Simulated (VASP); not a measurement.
Set up this calculation in VASP 6.6.1, as the native input.

* Task: single point
* Functional: HSE06
* Potentials or basis: VASP PAW PBE potentials, release 64 (S, Ta_pv)
* Cutoff: 400 eV
* k mesh: 6 × 6 × 1
* Occupations: gaussian, width 0.04 eV
* Spin: no spin polarisation
* Dipole correction: yes
* Grid for exact exchange (PRECFOCK): Normal
* Further INCAR settings: ALGO = Normal; EDIFF = 1e-06; NBANDS = 18
* Share of exact exchange: 0.25
* Screening parameter: 0.2079 1/Å

The system is TaS2, a slab with vacuum.

```
S Ta
1.0
     3.26785    0.00000    0.00000
    -1.63392    2.83004    0.00000
     0.00000    0.00000   24.68000
S Ta
2 1
Direct
  0.33333 0.66667 0.56323
  0.33333 0.66667 0.69012
  0.66667 0.33333 0.62664
```

The input as run:

POSCAR

```
TaS2
1.0
    3.2678453115      0.0000000000      0.0000000000
   -1.6339226558      2.8300370554      0.0000000000
    0.0000000000      0.0000000000     24.6800000000
S Ta
2 1
Direct
    0.3333333333      0.6666666667      0.5632343893
    0.3333333333      0.6666666667      0.6901246353
    0.6666666667      0.3333333333      0.6266393002
```

INCAR.step1

```
SYSTEM = TaS2
  PREC = Accurate
  ENCUT = 400
  EDIFF = 1E-5
  ISMEAR = 0
  SIGMA = 0.04
  LREAL = .FALSE.
  LASPH = .TRUE.
  NELM = 120
  ALGO = Normal
  ISIF = 2
  LWAVE = .TRUE.
  LCHARG = .FALSE.
  LDIPOL = .TRUE.
  IDIPOL = 3
  DIPOL = 0.5 0.5 0.627
  GGA = PE
  NBANDS = 18
  GGA_COMPAT = .FALSE.
  NELMDL = -8
```

INCAR.step2

```
SYSTEM = TaS2
  PREC = Accurate
  ENCUT = 400
  EDIFF = 1E-6
  ISMEAR = 0
  SIGMA = 0.04
  LREAL = .FALSE.
  LASPH = .TRUE.
  NELM = 120
  ALGO = Normal
  ISIF = 2
  LWAVE = .FALSE.
  LCHARG = .FALSE.
  LDIPOL = .TRUE.
  IDIPOL = 3
  DIPOL = 0.5 0.5 0.627
  GGA = PE
  LHFCALC = .TRUE.
  HFSCREEN = 0.2079
  PRECFOCK = Normal
  ISTART = 1
  NBANDS = 18
  GGA_COMPAT = .FALSE.
```

KPOINTS

```
Automatic mesh
0
G
  6 6 1
  0 0 0
```

Potentials or basis: VASP PAW PBE potentials, release 64 (S, Ta_pv).

Run with:

```bash
$ cat potpaw_PBE.64/S/POTCAR potpaw_PBE.64/Ta_pv/POTCAR > POTCAR
$ cp INCAR.step1 INCAR
$ mpirun -np 1 vasp_std > vasp.out
$ cp INCAR.step2 INCAR
$ mpirun -np 1 vasp_std > vasp.out
```

It gave:

- Largest force: 0.027 eV/Å
- Band gap on the k mesh: zero (an odd number of electrons rules out a gap without spin polarisation)

Caveat: the k points lie up to 0.37 Å⁻¹ apart, too coarse for converged energies and pressures of a metal; the PAW data sets were made with another functional, which shifts forces and pressure a little; spin-orbit coupling is left out, which moves the levels of the heavy elements; an odd number of electrons without spin polarisation forces a metal; a magnetic or distorted state may lie lower.

Wall time 30 min on 1 thread of Oxide Virtual Turin-like Processor, on a shared host, peak memory 0.36 GiB.
